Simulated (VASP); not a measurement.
# TiO2 in VASP: notebook

Runs on TiO2. Level: PBE+D3(BJ). Tasks: single point.

Program: VASP 6.6.1. These are calculated values, not measurements. Logs are shortened: lines on timing, memory, paths and dates and some standing lists are left out, and cuts for length are marked.

### 1 The cell of the first run

The cell holds a slab with vacuum, 3 atoms: a = 2.755 Å, b = 2.755 Å, c = 32.000 Å, α = 90.00°, β = 90.00°, γ = 120.00°.

### 2 Single point, PBE+D3(BJ)

INCAR

```
SYSTEM = TiO2
PREC = Accurate
ENCUT = 520
EDIFF = 1E-6
ISMEAR = 0
SIGMA = 0.02
LREAL = .FALSE.
LASPH = .TRUE.
NELM = 120
ALGO = Normal
ISIF = 2
LWAVE = .FALSE.
LCHARG = .FALSE.
LDIPOL = .TRUE.
IDIPOL = 3
DIPOL = 0.5 0.5 0.500
GGA = PE
IVDW = 12
NBANDS = 19
GGA_COMPAT = .FALSE.
NELMDL = -8
```

KPOINTS

```
Automatic mesh
0
G
  12 12 1
  0 0 0
```

POSCAR

```
TiO2
1.0
    2.7550000000      0.0000000000      0.0000000000
   -1.3775000000      2.3858999874      0.0000000000
    0.0000000000      0.0000000000     32.0000000000
Ti O
1 2
Direct
    0.0000000000      0.0000000000      0.5000000000
    0.3333333333      0.6666666667      0.5361406250
    0.3333333333      0.6666666667      0.4638593750
```

Potentials or basis: VASP PAW PBE potentials, release 64 (Ti_sv, O).

Launch:

```console
$ cat potpaw_PBE.64/Ti_sv/POTCAR potpaw_PBE.64/O/POTCAR > POTCAR
$ mpirun -np 1 vasp_std > vasp.out
```

OUTCAR:

```text
SYSTEM = TiO2
   PREC = Accurate
   ENCUT = 520
   EDIFF = 1E-6
   ISMEAR = 0
   LREAL = .FALSE.
   LASPH = .TRUE.
   NELM = 120
   ISIF = 2
   GGA = PE
   IVDW = 12
   NELMDL = -8
 IVDW          = 12

 ion  position               nearest neighbor table
   1  0.000  0.000  0.500-   2 1.97   3 1.97   2 1.97   3 1.97   2 1.97   3 1.97
   2  0.333  0.667  0.536-   1 1.97   1 1.97   1 1.97
   3  0.333  0.667  0.464-   1 1.97   1 1.97   1 1.97

  LATTYP: Found a hexagonal cell.
 ALAT       =     2.7550000000
 C/A-ratio  =    11.6152450091

  Lattice vectors:

 A1 = (   2.7550000000,   0.0000000000,   0.0000000000)
 A2 = (  -1.3775000000,   2.3858999874,   0.0000000000)
 A3 = (   0.0000000000,   0.0000000000,  32.0000000000)

Analysis of symmetry for initial positions (statically):
=====================================================================
 Subroutine PRICEL returns:
 Original cell was already a primitive cell.

 Routine SETGRP: Setting up the symmetry group for a
 hexagonal supercell.

 Subroutine GETGRP returns: Found 12 space group operations
 (whereof 12 operations were pure point group operations)
 out of a pool of 24 trial point group operations.

The static configuration has the point symmetry D_3h.

Analysis of symmetry for dynamics (positions and initial velocities):
=====================================================================
 Subroutine PRICEL returns:
 Original cell was already a primitive cell.

 Routine SETGRP: Setting up the symmetry group for a
 hexagonal supercell.

 Subroutine GETGRP returns: Found 12 space group operations
 (whereof 12 operations were pure point group operations)
 out of a pool of 24 trial point group operations.

The dynamic configuration has the point symmetry D_3h.

 Subroutine INISYM returns: Found 12 space group operations
 (whereof 12 operations are pure point group operations),
 and found     1 'primitive' translations

----------------------------------------------------------------------------------------

                                     Primitive cell

  volume of cell :     210.3409

  direct lattice vectors                    reciprocal lattice vectors
     2.755000000  0.000000000  0.000000000     0.362976407  0.209564526  0.000000000
    -1.377500000  2.385899987  0.000000000     0.000000000  0.419129052  0.000000000
     0.000000000  0.000000000 32.000000000     0.000000000  0.000000000  0.031250000

  length of vectors
     2.755000000  2.755000000 32.000000000     0.419129052  0.419129052  0.031250000

  position of ions in fractional coordinates (direct lattice)
     0.000000000  0.000000000  0.500000000
     0.333333333  0.666666667  0.536140625
     0.333333333  0.666666667  0.463859375

  ion indices of the primitive-cell ions
   primitive index   ion index
                 1           1
                 2           2
                 3           3

----------------------------------------------------------------------------------------

 KPOINTS: Automatic mesh

Automatic generation of k-mesh.
 Grid dimensions read from file:
 generate k-points for:   12   12    1

 Generating k-lattice:

  Cartesian coordinates                     Fractional coordinates (reciprocal lattice)
     0.030248034  0.017463711  0.000000000     0.083333333  0.000000000  0.000000000
     0.000000000  0.034927421  0.000000000     0.000000000  0.083333333  0.000000000
     0.000000000  0.000000000  0.031250000     0.000000000  0.000000000  1.000000000

  Length of vectors
     0.034927421  0.034927421  0.031250000

  Shift w.r.t. Gamma in fractional coordinates (k-lattice)
     0.000000000  0.000000000  0.000000000

 Subroutine IBZKPT returns following result:
 ===========================================

 Found     19 irreducible k-points:

 Following reciprocal coordinates:
            Coordinates               Weight
  0.000000  0.000000  0.000000      1.000000
  0.083333  0.000000  0.000000      6.000000
  0.166667  0.000000  0.000000      6.000000
  0.250000 -0.000000  0.000000      6.000000
  0.333333  0.000000  0.000000      6.000000
  0.416667  0.000000  0.000000      6.000000
[... 11 lines left out ...]
  0.333333  0.250000  0.000000     12.000000
  0.333333  0.333333  0.000000      2.000000
   k-points           NKPTS =     19   k-points in BZ     NKDIM =     19   number of bands    NBANDS=     19
   number of dos      NEDOS =    301   number of ions     NIONS =      3
   total plane-waves  NPLWV =  96000
   dimension x,y,z NGX =    20 NGY =   20 NGZ =  240
   dimension x,y,z NGXF=    40 NGYF=   40 NGZF=  480
   ions per type =               1   2
   NGX,Y,Z   is equivalent  to a cutoff of  12.07, 12.07, 12.47 a.u.
   NGXF,Y,Z  is equivalent  to a cutoff of  24.14, 24.14, 24.94 a.u.
 SYSTEM =  TiO2
   PREC   = accura    normal or accurate (medium, high low for compatibility)
   ISTART =      0    job   : 0-new  1-cont  2-samecut
   ICHARG =      2    charge: 1-file 2-atom 10-const
   ISPIN  =      1    spin polarized calculation?
   LNONCOLLINEAR =      F non collinear calculations
   LSORBIT =      F    spin-orbit coupling
   LASPH  =      T    aspherical Exc in radial PAW
   ENCUT  =  520.0 eV  38.22 Ry    6.18 a.u.   5.12  5.12 59.50*2*pi/ulx,y,z
   NELM   =    120;   NELMIN=  2; NELMDL= -8     # of ELM steps
   EDIFF  = 0.1E-05   stopping-criterion for ELM
   LREAL  =      F    real-space projection
   EDIFFG = 0.1E-04   stopping-criterion for IOM
   NSW    =      0    number of steps for IOM
   IBRION =     -1    ionic relax: 0-MD 1-quasi-New 2-CG
   NFREE  =      0    steps in history (QN), initial steepest desc. (CG)
   ISIF   =      2    stress and relaxation
   ISYM   =      2    0-nonsym 1-usesym 2-fastsym
   POTIM  = 0.5000    time-step for ionic-motion
   TEBEG  =    0.0;   TEEND  =   0.0 temperature during run
   PSTRESS=    0.0 pullay stress
   NELECT =      24.0000    total number of electrons
   NUPDOWN=      -1.0000    fix difference up-down
   EMIN   =  10.00;   EMAX   =-10.00  energy-range for DOS
   EFERMI =   0.00;   METHOD = LEGACY
   ISMEAR =     0;   SIGMA  =   0.02  broadening in eV -4-tet -1-fermi 0-gaus
   EFERMI_NEDOS =   21; number of points for ismear=-14 and -15
   IALGO  =     38    algorithm
   IMIX   =      4    mixing-type and parameters
     AMIX     =   0.40;   BMIX     =  1.00
     AMIX_MAG =   1.60;   BMIX_MAG =  1.00
  volume/ion in A,a.u.               =      70.11       473.15
  Fermi-wavevector in a.u.,A,eV,Ry     =   0.794031  1.500500  8.578266  0.630485
  Thomas-Fermi vector in A             =   1.900083
   LORBIT       =      0    0 simple, 1 ext, 2 COOP (PROOUT), +10 PAW based schemes
   GGA     = PE    functional components
   LHFCALC =     F    Hartree Fock is set to
   AEXX    =    0.0000 exact exchange contribution
   IVDW    =    12    specifies the selected vdW correction
   LEPSILON=     F    determine dielectric tensor
   LRPA    =     F    only Hartree local field effects (RPA)
 non-spin polarized calculation
 Gauss-broadening in eV      SIGMA  =   0.02
  energy-cutoff  :      520.00
  volume of cell :      210.34
 maximum number of plane-waves:      5701
   NGX = 11   NGY = 11   NGZ =119

 dipolmoment           0.000000      0.000000      0.000000 electrons x Angstroem

 number of electron      24.0000005 magnetization

 dipolmoment           0.000000      0.000000     -0.000000 electrons x Angstroem

 Free energy of the ion-electron system (eV)
  ---------------------------------------------------
  ext. energy  EPLUGINS =         0.00000000
  ---------------------------------------------------
  free energy    TOTEN  =       -24.88602220 eV

  energy without entropy =      -24.88602220  energy(sigma->0) =      -24.88602220

 E-fermi :  -6.7915     XC(G=0):  -1.9892

 val. band max:       -7.0098730211   @ k =   0.1667   0.1667   0.0000
 cond. band min:      -5.5189118580   @ k =   0.2500   0.2500   0.0000
 fundamental gap:      1.4909611631
 Fermi energy:        -6.7915368754

 k-point     1 :       0.0000    0.0000    0.0000
  band No.  band energies     occupation
      1     -63.2713      2.00000
      2     -39.5028      2.00000
      3     -39.1234      2.00000
      4     -39.1234      2.00000
      5     -24.8850      2.00000
      6     -23.0669      2.00000
[... 11 lines left out ...]
     18       0.6305      0.00000
     19       1.6107      0.00000

 k-point     2 :       0.0833    0.0000    0.0000
  band No.  band energies     occupation
      1     -63.2599      2.00000
      2     -39.4842      2.00000
      3     -39.1991      2.00000
      4     -39.1378      2.00000
      5     -24.7899      2.00000
      6     -23.0783      2.00000
[... 11 lines left out ...]
     18       0.9695      0.00000
     19       1.7965      0.00000

 k-point     3 :       0.1667    0.0000    0.0000
  band No.  band energies     occupation
      1     -63.2284      2.00000
      2     -39.4330      2.00000
      3     -39.4019      2.00000
      4     -39.1772      2.00000
      5     -24.5338      2.00000
      6     -23.1105      2.00000
[... 11 lines left out ...]
     18       1.7934      0.00000
     19       2.3365      0.00000

 k-point     4 :       0.2500   -0.0000    0.0000
  band No.  band energies     occupation
      1     -63.1852      2.00000
      2     -39.6702      2.00000
      3     -39.3623      2.00000
      4     -39.2305      2.00000
      5     -24.1925      2.00000
      6     -23.1558      2.00000
[... 11 lines left out ...]
     18       2.8321      0.00000
     19       3.2096      0.00000

 k-point     5 :       0.3333    0.0000    0.0000
  band No.  band energies     occupation
      1     -63.1415      2.00000
      2     -39.9293      2.00000
      3     -39.2906      2.00000
      4     -39.2833      2.00000
      5     -23.8602      2.00000
      6     -23.2026      2.00000
[... 11 lines left out ...]
     18       4.0568      0.00000
     19       4.4035      0.00000

 k-point     6 :       0.4167    0.0000    0.0000
  band No.  band energies     occupation
      1     -63.1093      2.00000
      2     -40.1138      2.00000
      3     -39.3216      2.00000
      4     -39.2374      2.00000
      5     -23.6224      2.00000
      6     -23.2378      2.00000
[... 11 lines left out ...]
     18       5.4110      0.00000
     19       5.8905      0.00000

 k-point     7 :       0.5000   -0.0000    0.0000
  band No.  band energies     occupation
      1     -63.0975      2.00000
      2     -40.1803      2.00000
      3     -39.3355      2.00000
      4     -39.2178      2.00000
      5     -23.5365      2.00000
      6     -23.2508      2.00000
[... 11 lines left out ...]
     18       6.1378      0.00000
     19       7.3401      0.00000

 k-point     8 :       0.0833    0.0833    0.0000
  band No.  band energies     occupation
      1     -63.2384      2.00000
      2     -39.4493      2.00000
      3     -39.3345      2.00000
      4     -39.1686      2.00000
      5     -24.6143      2.00000
      6     -23.1000      2.00000
[... 146 lines left out ...]
 k-point    15 :       0.3333    0.1667    0.0000
  band No.  band energies     occupation
      1     -63.0976      2.00000
      2     -40.0540      2.00000
      3     -39.4752      2.00000
      4     -39.2183      2.00000
      5     -23.5249      2.00000
      6     -23.2345      2.00000
[... 11 lines left out ...]
     18       6.0525      0.00000
     19       6.3799      0.00000

 k-point    16 :       0.4167    0.1667    0.0000
  band No.  band energies     occupation
      1     -63.0873      2.00000
      2     -40.0987      2.00000
      3     -39.5017      2.00000
      4     -39.2014      2.00000
      5     -23.4496      2.00000
      6     -23.2432      2.00000
[... 11 lines left out ...]
     18       6.5795      0.00000
     19       7.7792      0.00000

 k-point    17 :       0.2500    0.2500    0.0000
  band No.  band energies     occupation
      1     -63.0976      2.00000
      2     -39.9954      2.00000
      3     -39.5382      2.00000
      4     -39.2185      2.00000
      5     -23.5211      2.00000
      6     -23.2291      2.00000
[... 11 lines left out ...]
     18       6.0371      0.00000
     19       6.2248      0.00000

 k-point    18 :       0.3333    0.2500    0.0000
  band No.  band energies     occupation
      1     -63.0815      2.00000
      2     -40.0135      2.00000
      3     -39.6357      2.00000
      4     -39.1918      2.00000
      5     -23.3997      2.00000
      6     -23.2381      2.00000
[... 11 lines left out ...]
     18       6.7960      0.00000
     19       7.7410      0.00000

 k-point    19 :       0.3333    0.3333    0.0000
  band No.  band energies     occupation
      1     -63.0756      2.00000
      2     -39.9610      2.00000
      3     -39.7326      2.00000
      4     -39.1821      2.00000
      5     -23.3537      2.00000
      6     -23.2383      2.00000
[... 11 lines left out ...]
     18       6.9036      0.00000
     19       8.8382      0.00000

------------------------ aborting loop because EDIFF is reached ----------------------------------------

 vacuum level on the upper side and lower side of the slab       (xc-potential included)        -0.008        -0.008

 Edisp (eV)   -0.46913

 E8    (eV) :    -0.1970

  FORCE on cell =-STRESS in cart. coord.  units (eV):
  Direction    XX          YY          ZZ          XY          YZ          ZX
  --------------------------------------------------------------------------------------
  -------------------------------------------------------------------------------------
  Total       4.84825     4.84825    -0.57623     0.00000     0.00000     0.00000
  in kB      36.92932    36.92932    -4.38921     0.00000     0.00000     0.00000
  external pressure =       23.16 kB  Pullay stress =        0.00 kB

 VOLUME and BASIS-vectors are now :
 -----------------------------------------------------------------------------
  energy-cutoff  :      520.00
  volume of cell :      210.34
      direct lattice vectors                 reciprocal lattice vectors
     2.755000000  0.000000000  0.000000000     0.362976407  0.209564526  0.000000000
    -1.377500000  2.385899987  0.000000000     0.000000000  0.419129052  0.000000000
     0.000000000  0.000000000 32.000000000     0.000000000  0.000000000  0.031250000

 POSITION                                       TOTAL-FORCE (eV/Angst)
 -----------------------------------------------------------------------------------
      0.00000      0.00000     16.00000         0.000000     -0.000000      0.000000
     -0.00000      1.59060     17.15650         0.000000     -0.000000     -0.225775
     -0.00000      1.59060     14.84350        -0.000000      0.000000      0.225775
 -----------------------------------------------------------------------------------
    total drift:                                0.000002     -0.000001     -0.000000

  FREE ENERGIE OF THE ION-ELECTRON SYSTEM (eV)
  ---------------------------------------------------
  free  energy   TOTEN  =       -25.3551548046 eV

  energy  without entropy=      -25.3551548046  energy(sigma->0) =      -25.35515480

 vacuum level on the upper side and lower side of the slab         1.911         1.911
```

Run time: 94 s. Hardware: 1 thread of Intel Xeon 8481C, shared host; peak memory 0.32 GiB.

What came out:

```
Free energy                : -25.3552 eV
Largest force              : 0.226 eV/Å
Band gap on the k mesh     : 1.49 eV (least direct gap 1.61 eV)
Dispersion energy per atom : -0.156 eV
```

Forces on the atoms (eV/Å):
```
Ti   0.000  0.000  0.000
O    0.000  0.000 -0.226
O    0.000  0.000  0.226
```

### 3 Single point, PBE+D3(BJ)

INCAR

```
SYSTEM = TiO2
  PREC = Accurate
  ENCUT = 520
  EDIFF = 1E-6
  ISMEAR = 0
  SIGMA = 0.02
  LREAL = .False.
  LASPH = .True.
  NELM = 120
  ALGO = Normal
  ISIF = 2
  LWAVE = .False.
  LCHARG = .False.
  LDIPOL = .True.
  IDIPOL = 3
  DIPOL = 0.5 0.5 0.500
  GGA = PE
  IVDW = 12
  NBANDS = 19
  GGA_COMPAT = .False.
  NELMDL = -8
```

KPOINTS

```
regular mesh
0
Gamma
  12 12 1
  0 0 0
```

POSCAR

```
TiO2
1.0
    2.7550000000      0.0000000000      0.0000000000
   -1.3775000000      2.3858999874      0.0000000000
    0.0000000000      0.0000000000     32.0000000000
Ti O
1 2
Direct
    0.0000000000      0.0000000000      0.5000000000
    0.3333333333      0.6666666667      0.5379687500
    0.3333333333      0.6666666667      0.4620312500
```

Potentials or basis: VASP PAW PBE potentials, release 64 (Ti_sv, O).

Launch:

```console
$ cat potpaw_PBE.64/Ti_sv/POTCAR potpaw_PBE.64/O/POTCAR > POTCAR
$ mpirun -np 1 vasp_std > vasp.out
```

It took 85 s on 1 thread of Intel Xeon Platinum 8375C at 2.90GHz (Ice Lake), shared host; peak memory 0.31 GiB.

Results (log left out):

```yaml
Free_energy: -25.2317 eV
Largest_force: 1.828 eV/Å
Band_gap_on_the_k_mesh: 1.51 eV (least direct gap 1.65 eV)
Dispersion_energy_per_atom: -0.155 eV
```

Forces in eV/Å, atoms in the order of the input:
```
Ti   0.000  0.000  0.000
O    0.000  0.000 -1.828
O    0.000  0.000  1.828
```

Levels at points of the mesh, in eV from the valence-band top:
| k point | band 8 | band 9 | band 10 | band 11 | band 12 | band 13 | band 14 | band 15 | band 16 | band 17 |
| --- | --- | --- | --- | --- | --- | --- | --- | --- | --- | --- |
| (0.00, 0.00, 0.00) | -1.92 | -1.92 | -0.78 | -0.78 | -0.39 | 3.14 | 4.41 | 4.41 | 4.91 | 4.91 |
| (0.50, 0.00, 0.00) | -3.21 | -2.68 | -2.20 | -0.68 | -0.35 | 1.90 | 4.77 | 4.95 | 5.72 | 6.33 |
